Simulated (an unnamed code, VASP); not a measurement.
Pt: VASP beside the unnamed code

```
CELL_PARAMETERS angstrom
0.00000 1.92224 2.07659
1.92224 0.00000 2.07659
1.92224 1.92224 0.00000
ATOMIC_POSITIONS crystal
Pt 0.00000 0.00000 0.00000
```

Alike in both runs: task single point; functional LDA; k mesh 22 × 22 × 22; occupations gaussian, width 0.15 eV; no spin polarisation.

|  | VASP | unnamed code |
| --- | --- | --- |
| version | VASP 6.6.1 | unnamed code |
| potentials or method | VASP PAW LDA potentials, release 64 (Pt), cutoff 520 eV | scalar-relativistic, plane waves, PAW |
| valence electrons in the cell | 10 | 18 |

|  | VASP | unnamed code | unnamed code less VASP |
| --- | --- | --- | --- |
| gap on the k mesh at the Fermi level (eV) | none | none | - |
| pressure (GPa) | -9.3 | -10.0 | -0.68 |
| traceless stress, the component that is largest in VASP (GPa) | -6.01 | -6.01 | +0.004 |

LDA's correlation is that of Perdew and Zunger in VASP and of Perdew and Wang (1992) in the unnamed code. A gap of «none» marks a metal or a gap that the smearing closes. VASP's potentials hold 10 valence electrons a cell and the unnamed code's 18, so a difference there can come from the potentials and not from the codes.

Neither program's run includes spin-orbit coupling.

How long it took:

- unnamed code: 7.1 s of wall time on 1 thread of an Intel Xeon 6975P-C (Granite Rapids), started by `dft run input.yaml --threads 1 --pin off --max-ram 2048MiB --backend cpu --events-out ev --progress --plain --runs-dir out`.

Each time is that of a single run on a shared host, so it is rough. A time includes anything else that the run computed. The unnamed code was a development build.
